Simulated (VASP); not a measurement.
# Ba (Fm-3m) in VASP: single point with LDA

Aim: the single point of Ba with LDA.

All numbers are computed with VASP 6.6.1; they aren't measurements. Logs are shortened: lines on timing, memory, paths and dates and some standing lists are left out, and cuts for length are marked.

## 1. The cell of the first run

It takes space group Fm-3m (No. 225, cubic). The conventional cell has a = 6.465 Å, b = 6.465 Å, c = 6.465 Å, α = 90.00°, β = 90.00°, γ = 90.00°.

This isn't the form of Ba at room conditions, which is bcc.

## 2. Single point, LDA

INCAR reads:

```
SYSTEM = Ba
PREC = Accurate ; ENCUT = 520
EDIFF = 1E-6 ; ISMEAR = 1
SIGMA = 0.1 ; LREAL = .FALSE.
LASPH = .TRUE. ; NELM = 80
ALGO = Normal ; ISIF = 2
LWAVE = .FALSE. ; LCHARG = .FALSE.
GGA = CA ; NBANDS = 11
```

KPOINTS reads:

```
Automatic mesh
0
G
  6 6 6
  0 0 0
```

POSCAR reads:

```
Ba
1.0
    0.0000000000      3.2326650000      3.2326650000
    3.2326650000      0.0000000000      3.2326650000
    3.2326650000      3.2326650000      0.0000000000
Ba
1
Direct
    0.0000000000      0.0000000000      0.0000000000
```

Potentials or basis: VASP PAW LDA potentials, release 64 (Ba_sv).

Command:

```console
$ cat potpaw_LDA.64/Ba_sv/POTCAR > POTCAR
$ mpirun -np 1 vasp_std > vasp.out
```

OUTCAR:

```text
SYSTEM = Ba
   PREC = Accurate
   ENCUT = 520
   EDIFF = 1E-6
   ISMEAR = 1
   LREAL = .FALSE.
   LASPH = .TRUE.
   NELM = 80
   ISIF = 2
   GGA = CA

 ion  position               nearest neighbor table
   1  0.000  0.000  0.000-

  LATTYP: Found a face centered cubic cell.
 ALAT       =     6.4653300000

  Lattice vectors:

 A1 = (   0.0000000000,   3.2326650000,   3.2326650000)
 A2 = (   3.2326650000,   0.0000000000,   3.2326650000)
 A3 = (   3.2326650000,   3.2326650000,   0.0000000000)

Analysis of symmetry for initial positions (statically):
=====================================================================
 Subroutine PRICEL returns:
 Original cell was already a primitive cell.

 Routine SETGRP: Setting up the symmetry group for a
 face centered cubic supercell.

 Subroutine GETGRP returns: Found 48 space group operations
 (whereof 48 operations were pure point group operations)
 out of a pool of 48 trial point group operations.

The static configuration has the point symmetry O_h .

Analysis of symmetry for dynamics (positions and initial velocities):
=====================================================================
 Subroutine PRICEL returns:
 Original cell was already a primitive cell.

 Routine SETGRP: Setting up the symmetry group for a
 face centered cubic supercell.

 Subroutine GETGRP returns: Found 48 space group operations
 (whereof 48 operations were pure point group operations)
 out of a pool of 48 trial point group operations.

The dynamic configuration has the point symmetry O_h .

 Subroutine INISYM returns: Found 48 space group operations
 (whereof 48 operations are pure point group operations),
 and found     1 'primitive' translations

----------------------------------------------------------------------------------------

                                     Primitive cell

  volume of cell :      67.5635

  direct lattice vectors                    reciprocal lattice vectors
     0.000000000  3.232665000  3.232665000    -0.154671146  0.154671146  0.154671146
     3.232665000  0.000000000  3.232665000     0.154671146 -0.154671146  0.154671146
     3.232665000  3.232665000  0.000000000     0.154671146  0.154671146 -0.154671146

  length of vectors
     4.571678686  4.571678686  4.571678686     0.267898283  0.267898283  0.267898283

  position of ions in fractional coordinates (direct lattice)
     0.000000000  0.000000000  0.000000000

[... 64 lines left out ...]
   ENCUT  =  520.0 eV  38.22 Ry    6.18 a.u.   8.50  8.50  8.50*2*pi/ulx,y,z
   NELM   =     80;   NELMIN=  2; NELMDL= -5     # of ELM steps
   EDIFF  = 0.1E-05   stopping-criterion for ELM
   LREAL  =      F    real-space projection
[... 7 lines left out ...]
   TEBEG  =    0.0;   TEEND  =   0.0 temperature during run
   PSTRESS=    0.0 pullay stress
   NELECT =      10.0000    total number of electrons
   NUPDOWN=      -1.0000    fix difference up-down
   EMIN   =  10.00;   EMAX   =-10.00  energy-range for DOS
   EFERMI =   0.00;   METHOD = LEGACY
   ISMEAR =     1;   SIGMA  =   0.10  broadening in eV -4-tet -1-fermi 0-gaus
   EFERMI_NEDOS =   21; number of points for ismear=-14 and -15
   IALGO  =     38    algorithm
   IMIX   =      4    mixing-type and parameters
     AMIX     =   0.40;   BMIX     =  1.00
     AMIX_MAG =   1.60;   BMIX_MAG =  1.00
  volume/ion in A,a.u.               =      67.56       455.94
  Fermi-wavevector in a.u.,A,eV,Ry     =   0.865973  1.636451 10.203124  0.749908
  Thomas-Fermi vector in A             =   1.984294
   LORBIT       =      0    0 simple, 1 ext, 2 COOP (PROOUT), +10 PAW based schemes
   GGA     = CA    functional components
   LHFCALC =     F    Hartree Fock is set to
   AEXX    =    0.0000 exact exchange contribution
   IVDW    =     0    specifies the selected vdW correction
   LEPSILON=     F    determine dielectric tensor
   LRPA    =     F    only Hartree local field effects (RPA)
 non-spin polarized calculation
 Methfessel and Paxton  Order N= 1 SIGMA  =   0.10
  energy-cutoff  :      520.00
  volume of cell :       67.56
 maximum number of plane-waves:      1853
 NGX is ok and might be reduce to    36

 number of electron      10.0000000 magnetization

 Free energy of the ion-electron system (eV)
  ---------------------------------------------------
  ext. energy  EPLUGINS =         0.00000000
  ---------------------------------------------------
  free energy    TOTEN  =        -2.13877613 eV

  energy without entropy =       -2.13402525  energy(sigma->0) =       -2.13719250

 E-fermi :   1.3369     XC(G=0):  -7.3857

 val. band max:        1.2588903271   @ k =  -0.3333   0.3333   0.0000
 cond. band min:       1.3429914679   @ k =   0.5000   0.3333   0.0000
 fundamental gap:      0.0841011408
 Fermi energy:         1.3368558103

 k-point     1 :       0.0000    0.0000    0.0000
  band No.  band energies     occupation
      1     -27.6940      2.00000
      2     -12.6967      2.00000
      3     -12.6967      2.00000
      4     -12.6967      2.00000
      5      -1.5065      2.00000
      6       2.8945     -0.00000
      7       2.8945     -0.00000
      8       2.8945     -0.00000
      9       4.3294      0.00000
     10       4.3294      0.00000
     11       7.1413      0.00000
[... 197 lines left out ...]
 k-point    16 :      -0.3333    0.5000    0.1667
  band No.  band energies     occupation
      1     -27.6544      2.00000
      2     -12.9947      2.00000
      3     -12.8870      2.00000
      4     -12.8354      2.00000
      5       0.9730      2.00000
      6       1.4753     -0.06463
      7       2.4029     -0.00000
      8       3.7610      0.00000
      9       5.7762      0.00000
     10       6.3590      0.00000
     11       6.4358      0.00000

------------------------ aborting loop because EDIFF is reached ----------------------------------------

  FORCE on cell =-STRESS in cart. coord.  units (eV):
  Direction    XX          YY          ZZ          XY          YZ          ZX
  --------------------------------------------------------------------------------------
  -------------------------------------------------------------------------------------
  Total       -0.6728142     -0.6728142     -0.6728142     -0.0000000      0.0000000      0.0000000
  in kB      -15.9548832    -15.9548832    -15.9548832     -0.0000000      0.0000000      0.0000000
  external PRESSURE =     -15.9548832 kB  Pullay stress =       0.0000000 kB

 VOLUME and BASIS-vectors are now :
 -----------------------------------------------------------------------------
  energy-cutoff  :      520.00
  volume of cell :       67.56
      direct lattice vectors                 reciprocal lattice vectors
     0.000000000  3.232665000  3.232665000    -0.154671146  0.154671146  0.154671146
     3.232665000  0.000000000  3.232665000     0.154671146 -0.154671146  0.154671146
     3.232665000  3.232665000  0.000000000     0.154671146  0.154671146 -0.154671146

 POSITION                                       TOTAL-FORCE (eV/Angst)
 -----------------------------------------------------------------------------------
      0.00000      0.00000      0.00000         0.000000      0.000000      0.000000
 -----------------------------------------------------------------------------------
    total drift:                               -0.000000      0.000000      0.000000

  FREE ENERGIE OF THE ION-ELECTRON SYSTEM (eV)
  ---------------------------------------------------
  free  energy   TOTEN  =        -2.1387761327 eV

  energy  without entropy=       -2.1340252453  energy(sigma->0) =       -2.13719250
```

OSZICAR:

```text
N       E                     dE             d eps       ncg     rms          rms(c)
DAV:   1     0.603091556523E+02    0.60309E+02   -0.44776E+03   352   0.773E+02
DAV:   2     0.101922043042E+01   -0.59290E+02   -0.57556E+02   434   0.141E+02
DAV:   3    -0.201028874500E+01   -0.30295E+01   -0.30101E+01   431   0.331E+01
DAV:   4    -0.214418626336E+01   -0.13390E+00   -0.13362E+00   509   0.570E+00
DAV:   5    -0.214520933405E+01   -0.10231E-02   -0.10230E-02   460   0.499E-01    0.157E+00
DAV:   6    -0.214109820969E+01    0.41111E-02   -0.31151E-03   426   0.498E-01    0.928E-01
DAV:   7    -0.213875046324E+01    0.23477E-02   -0.58266E-03   397   0.683E-01    0.380E-02
DAV:   8    -0.213877365815E+01   -0.23195E-04   -0.24023E-04   547   0.918E-02    0.136E-02
DAV:   9    -0.213877579513E+01   -0.21370E-05   -0.25783E-06   436   0.120E-02    0.816E-03
DAV:  10    -0.213877613266E+01   -0.33753E-06   -0.14974E-06   417   0.713E-03
   1 F= -.21387761E+01 E0= -.21371925E+01  d E =-.475089E-02
```

stdout:

```text
POSCAR found type information on POSCAR Ba
 POSCAR found :  1 types and       1 ions
 scaLAPACK will be used
 LDA part: xc-table for (Slater(with rela. corr.)+CA(PZ))
 , standard interpolation
 POSCAR, INCAR and KPOINTS ok, starting setup
 FFT: planning ... GRIDC
 FFT: planning ... GRID_SOFT
 FFT: planning ... GRID
 WAVECAR not read
 entering main loop
```

Wall time 7.9 s (1 thread of Intel Xeon Platinum 8259CL at 2.50GHz (Skylake/Cascade Lake), shared host); peak memory 0.16 GiB.

What came out:

| Quantity | Value |
| --- | --- |
| Free energy | -2.1388 eV |
| Pressure | -1.6 GPa |
| Band gap on the k mesh | zero (bands 5 and 6 overlap by 0.24 eV) |

Levels at points of the mesh, in eV from the Fermi level:
| k point | band 2 | band 3 | band 4 | band 5 | band 6 | band 7 | band 8 | band 9 |
| --- | --- | --- | --- | --- | --- | --- | --- | --- |
| (0.00, 0.00, 0.00) | -14.03 | -14.03 | -14.03 | -2.84 | 1.56 | 1.56 | 1.56 | 2.99 |
| (0.50, 0.00, 0.00) | -14.41 | -14.08 | -14.08 | -1.05 | 0.85 | 1.43 | 1.43 | 4.10 |
| (0.50, 0.50, 0.00) | -14.38 | -14.17 | -14.17 | -0.83 | -0.23 | 1.77 | 4.11 | 4.43 |

Caveat: spin-orbit coupling is left out, which moves the levels of the heavy elements.

The gap in the log of VASP goes by the Fermi energy; the results here count the filled bands.